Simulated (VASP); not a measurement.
# W (Im-3m) in VASP: relaxation of cell and atoms with PBEsol

Aim: the relaxation of cell and atoms of W with PBEsol.

Program: VASP 6.6.1. These are calculated values, not measurements. Logs are shortened: lines on timing, memory, paths and dates and some standing lists are left out, and cuts for length are marked.

## Step 1: The cell of the first run

It takes space group Im-3m (No. 229, cubic). Conventional cell: a = 3.165 Å, b = 3.165 Å, c = 3.165 Å, α = 90.00°, β = 90.00°, γ = 90.00°. Within 3.6 Å of W (site symmetry m-3m) lie 14 W at 2.74 to 3.16 Å.

## Step 2: Relaxation of cell and atoms, PBEsol

File INCAR:

```
SYSTEM = W
  ALGO = Normal
  EDIFF = 1E-7
  EDIFFG = -0.002
  ENCUT = 500
  GGA = PS
  GGA_COMPAT = .FALSE.
  IBRION = 2
  ISIF = 3
  ISMEAR = 0
  LASPH = .TRUE.
  LCHARG = .FALSE.
  LREAL = .FALSE.
  LWAVE = .FALSE.
  NELM = 120
  NELMIN = 4
  NSW = 100
  PREC = Accurate
  SIGMA = 0.1
```

File KPOINTS:

```
k-points
0
G
  18 18 18
  0 0 0
```

File POSCAR:

```
W
1.0
   -1.5823450000      1.5823450000      1.5823450000
    1.5823450000     -1.5823450000      1.5823450000
    1.5823450000      1.5823450000     -1.5823450000
W
1
Direct
    0.0000000000      0.0000000000      0.0000000000
```

Potentials or basis: VASP PAW PBE potentials, release 64 (W_sv).

Launch:

```
$ cat potpaw_PBE.64/W_sv/POTCAR > POTCAR
$ mpirun -np 1 vasp_std > vasp.out
```

OUTCAR:

```text
SYSTEM = W
   EDIFF = 1E-7
   EDIFFG = -0.002
   ENCUT = 500
   GGA = PS
   IBRION = 2
   ISIF = 3
   ISMEAR = 0
   LASPH = .TRUE.
   LREAL = .FALSE.
   NELM = 120
   NELMIN = 4
   NSW = 100
   PREC = Accurate

 ion  position               nearest neighbor table
   1  0.000  0.000  0.000-

  LATTYP: Found a body centered cubic cell.
 ALAT       =     3.1646900000

  Lattice vectors:

 A1 = (  -1.5823450000,   1.5823450000,   1.5823450000)
 A2 = (   1.5823450000,  -1.5823450000,   1.5823450000)
 A3 = (   1.5823450000,   1.5823450000,  -1.5823450000)

Analysis of symmetry for initial positions (statically):
=====================================================================
 Subroutine PRICEL returns:
 Original cell was already a primitive cell.

 Routine SETGRP: Setting up the symmetry group for a
 body centered cubic supercell.

 Subroutine GETGRP returns: Found 48 space group operations
 (whereof 48 operations were pure point group operations)
 out of a pool of 48 trial point group operations.

The static configuration has the point symmetry O_h .

Analysis of symmetry for dynamics (positions and initial velocities):
=====================================================================
 Subroutine PRICEL returns:
 Original cell was already a primitive cell.

 Routine SETGRP: Setting up the symmetry group for a
 body centered cubic supercell.

 Subroutine GETGRP returns: Found 48 space group operations
 (whereof 48 operations were pure point group operations)
 out of a pool of 48 trial point group operations.

The dynamic configuration has the point symmetry O_h .

 Subroutine INISYM returns: Found 48 space group operations
 (whereof 48 operations are pure point group operations),
 and found     1 'primitive' translations

----------------------------------------------------------------------------------------

                                     Primitive cell

  volume of cell :      15.8476

  direct lattice vectors                    reciprocal lattice vectors
    -1.582345000  1.582345000  1.582345000     0.000000000  0.315986716  0.315986716
     1.582345000 -1.582345000  1.582345000     0.315986716  0.000000000  0.315986716
     1.582345000  1.582345000 -1.582345000     0.315986716  0.315986716  0.000000000
[... 98 lines left out ...]
   EFERMI_NEDOS =   21; number of points for ismear=-14 and -15
   IALGO  =     38    algorithm
   IMIX   =      4    mixing-type and parameters
     AMIX     =   0.40;   BMIX     =  1.00
     AMIX_MAG =   1.60;   BMIX_MAG =  1.00
  volume/ion in A,a.u.               =      15.85       106.94
  Fermi-wavevector in a.u.,A,eV,Ry     =   1.570832  2.968442 33.572544  2.467512
  Thomas-Fermi vector in A             =   2.672506
   LORBIT       =      0    0 simple, 1 ext, 2 COOP (PROOUT), +10 PAW based schemes
   GGA     = PS    functional components
   LHFCALC =     F    Hartree Fock is set to
   AEXX    =    0.0000 exact exchange contribution
   IVDW    =     0    specifies the selected vdW correction
   LEPSILON=     F    determine dielectric tensor
   LRPA    =     F    only Hartree local field effects (RPA)
 conjugate gradient relaxation of ions
 non-spin polarized calculation
 Gauss-broadening in eV      SIGMA  =   0.10
  energy-cutoff  :      500.00
  volume of cell :       15.85
 maximum number of plane-waves:       418
   NGX =  9   NGY =  9   NGZ =  9

--------------------------------------- Ionic step        1  -------------------------------------------

 number of electron      14.0000004 magnetization

 Free energy of the ion-electron system (eV)
  ---------------------------------------------------
  ext. energy  EPLUGINS =         0.00000000
  ---------------------------------------------------
  free energy    TOTEN  =       -13.80064082 eV

  energy without entropy =      -13.79717006  energy(sigma->0) =      -13.79890544

------------------------ aborting loop because EDIFF is reached ----------------------------------------

  FORCE on cell =-STRESS in cart. coord.  units (eV):
  Direction    XX          YY          ZZ          XY          YZ          ZX
  --------------------------------------------------------------------------------------
  -------------------------------------------------------------------------------------
  Total       -0.2521042     -0.2521042     -0.2521042     -0.0000000     -0.0000000      0.0000000
  in kB      -25.4874901    -25.4874901    -25.4874901     -0.0000000     -0.0000000      0.0000000
  external PRESSURE =     -25.4874901 kB  Pullay stress =       0.0000000 kB
[... 57 lines left out ...]
--------------------------------------- Ionic step        3  -------------------------------------------

 number of electron      14.0000004 magnetization

 Free energy of the ion-electron system (eV)
  ---------------------------------------------------
  ext. energy  EPLUGINS =         0.00000000
  ---------------------------------------------------
  free energy    TOTEN  =       -13.80164102 eV

  energy without entropy =      -13.79820097  energy(sigma->0) =      -13.79992100

 E-fermi :  11.3838     XC(G=0): -13.8065

 val. band max:       11.3753204334   @ k =  -0.1667   0.1667   0.0556
 cond. band min:      11.3844744005   @ k =  -0.2778   0.3333   0.2222
 fundamental gap:      0.0091539671
 Fermi energy:        11.3837846015

 k-point     1 :       0.0000    0.0000    0.0000
  band No.  band energies     occupation
      1     -62.7418      2.00000
      2     -26.2877      2.00000
      3     -26.2877      2.00000
      4     -26.2877      2.00000
      5       1.6936      2.00000
      6      10.1445      2.00000
      7      10.1445      2.00000
      8      10.1445      2.00000
      9      13.6473      0.00000
     10      13.6473      0.00000
     11      25.9513      0.00000
[... 309 lines left out ...]
 k-point    24 :       0.3889    0.1111    0.0000
  band No.  band energies     occupation
      1     -62.6021      2.00000
      2     -27.5346      2.00000
      3     -26.7553      2.00000
      4     -26.3544      2.00000
      5       5.4960      2.00000
      6       7.9356      2.00000
      7      10.8201      2.00000
      8      13.4277      0.00000
      9      14.7749      0.00000
     10      17.9091      0.00000
     11      22.4168      0.00000

 [... further k-points ...]

------------------------ aborting loop because EDIFF is reached ----------------------------------------

  FORCE on cell =-STRESS in cart. coord.  units (eV):
  Direction    XX          YY          ZZ          XY          YZ          ZX
  --------------------------------------------------------------------------------------
  -------------------------------------------------------------------------------------
  Total       -0.0009157     -0.0009157     -0.0009157      0.0000000      0.0000000      0.0000000
  in kB       -0.0933014     -0.0933014     -0.0933014      0.0000000      0.0000000      0.0000000
  external PRESSURE =      -0.0933014 kB  Pullay stress =       0.0000000 kB
[... 16 lines left out ...]
  FREE ENERGIE OF THE ION-ELECTRON SYSTEM (eV)
  ---------------------------------------------------
  free  energy   TOTEN  =       -13.8016410206 eV

  energy  without entropy=      -13.7982009736  energy(sigma->0) =      -13.79992100

 reached required accuracy - stopping structural energy minimisation
```

OSZICAR:

```text
N       E                     dE             d eps       ncg     rms          rms(c)
DAV:   1     0.765502778321E+02    0.76550E+02   -0.77325E+03  4290   0.141E+03
DAV:   2    -0.128912010651E+02   -0.89441E+02   -0.86392E+02  4578   0.333E+02
DAV:   3    -0.144862744172E+02   -0.15951E+01   -0.15754E+01  4937   0.439E+01
[... 22 lines left out ...]
DAV:   2    -0.138174789737E+02    0.94306E-01   -0.14333E-01  4377   0.513E+00    0.103E+00
DAV:   3    -0.138015324768E+02    0.15946E-01   -0.43905E-02  4517   0.279E+00    0.731E-01
DAV:   4    -0.138016507186E+02   -0.11824E-03   -0.12209E-03  4429   0.467E-01    0.927E-02
DAV:   5    -0.138016409829E+02    0.97357E-05   -0.39588E-05  4580   0.793E-02    0.372E-03
DAV:   6    -0.138016410206E+02   -0.37682E-07   -0.41717E-07  4505   0.889E-03
   3 F= -.13801641E+02 E0= -.13799921E+02  d E =-.100020E-02
```

CONTCAR:

```text
W
   1.00000000000000
    -1.5782377814698061    1.5782377814698061    1.5782377814698061
     1.5782377814698061   -1.5782377814698061    1.5782377814698061
     1.5782377814698061    1.5782377814698061   -1.5782377814698061
  W
     1
Direct
     0.0000000000000000    0.0000000000000000    0.0000000000000000

  0.00000000E+00  0.00000000E+00  0.00000000E+00
```

Run time: 30 s. Hardware: 1 thread of Intel Xeon 8481C, shared host; peak memory 0.16 GiB.

Results:

| Item | Value |
| --- | --- |
| Free energy | -13.8016 eV |
| Relaxed volume | 15.72 Å³/atom |
| Relaxed cell | a = 2.734 Å, b = 2.734 Å, c = 2.734 Å, α = 109.47°, β = 109.47°, γ = 109.47° |
| Space group after relaxing (to 0.1 Å) | Im-3m (No. 229) |
| Energy gained by relaxing | 1.0 meV/atom |
| Ionic steps | 3 |
| Pressure after relaxing | 0.0 GPa |
| Band gap on the k mesh | zero (bands 7 and 8 overlap by 6.49 eV) |

The path:
```tsv
step	energy change (eV)	largest force (eV/Å)	pressure (GPa)	volume (Å³)
1	0.0000	0.0000	-2.55	15.85
2	0.0127	0.0000	10.08	15.28
3	-0.0010	0.0000	-0.01	15.72
```

Final structure:
```
W
1.0
    -1.57824    1.57824    1.57824
     1.57824   -1.57824    1.57824
     1.57824    1.57824   -1.57824
W
1
Direct
  0.00000 0.00000 0.00000
```

Caveat: the PAW data sets were made with another functional, which shifts forces and pressure a little; spin-orbit coupling is left out, which moves the levels of the heavy elements.
